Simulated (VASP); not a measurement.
Input of a VASP 6.6.1 run:

Contents of INCAR:

```
PREC     = Accurate       # precision mode
ENCUT    = 1340           # plane-wave cutoff, eV
EDIFF    = 1E-7           # SCF threshold, eV
ISMEAR   = 0              # smearing method
SIGMA    = 0.2            # smearing width, eV
LREAL    = False          # projectors in reciprocal space
LASPH    = True           # aspherical terms in the spheres
NELM     = 120            # most SCF steps
ALGO     = Normal         # electronic algorithm
ISIF     = 3              # what is computed and relaxed
LWAVE    = False          # write WAVECAR
LCHARG   = False          # write CHGCAR
GGA      = PE             # functional
IBRION   = 2              # ionic algorithm
NSW      = 36             # ionic steps
EDIFFG   = -0.08          # ionic threshold
GGA_COMPAT= False        
NELMIN   = 4
```

KPOINTS

```
Automatic mesh
0
Gamma
  6 6 2
```

File POSCAR:

```
Zn5O3
1.0
    3.2000000000      0.0000000000      0.0000000000
   -1.6000000000      2.7712812900      0.0000000000
    0.0000000000      0.0000000000     11.7000000000
Zn O
5 3
Direct
    0.3333333300      0.6666666700      0.1970000000
    0.0000000000      0.0000000000      0.0000000000
    0.3333333300      0.6666666700      0.8030000000
    0.6666666700      0.3333333300      0.6110000000
    0.6666666700      0.3333333300      0.3890000000
    0.0000000000      0.0000000000      0.1970000000
    0.3333333300      0.6666666700      0.0000000000
    0.0000000000      0.0000000000      0.8030000000
```

Potentials or basis: VASP PAW PBE potentials, release 64 (Zn, O_h).

Command:

```bash
$ cat potpaw_PBE.64/Zn/POTCAR potpaw_PBE.64/O_h/POTCAR > POTCAR
$ mpirun -np 1 vasp_std > vasp.out
```

Question: Estimate the relaxed volume.

Answer: 15.92 Å³/atom.

Question: What does it give for the space group after relaxing (to 0.1 Å)?

Answer: P-6m2 (No. 187).

The path:
```
step  energy change (eV)  largest force (eV/Å)  pressure (GPa)  volume (Å³)
   1              0.0000                0.5354           19.42       103.76
   2             -0.7440                0.2848           -5.46       129.15
   3             -0.9246                0.3368            0.22       120.07
   4             -0.9245                0.3344           -0.05       120.41
   5             -0.9491                0.2635           -0.05       120.89
   6             -0.9973                0.1854           -0.01       122.27
   7             -0.9772                0.3789            0.64       124.83
   8             -1.0072                0.2688            0.18       123.28
   9             -1.0221                0.2113            0.17       124.21
  10             -1.0397                0.1093            0.20       126.81
  11             -1.0422                0.1050           -0.83       128.49
  12             -1.0429                0.1052           -0.52       127.95
  13             -1.0468                0.0853           -0.32       127.75
  14             -1.0505                0.0750            0.00       127.39
```

Caveat: the k points lie up to 0.36 Å⁻¹ apart in the final cell, too coarse for converged energies and pressures of a metal; the volume moved by over 15 % at a fixed basis, so the end points are rough; the relaxation stopped at a loose force limit of 0.08 eV/Å, so its end isn't a converged minimum.

Timing: the PBE cell relaxation behind this (8 atoms in its input) took 45 min of wall time on one MPI rank of Intel Xeon Platinum 8488C (Sapphire Rapids). The host was shared with other jobs, which can slow a run.
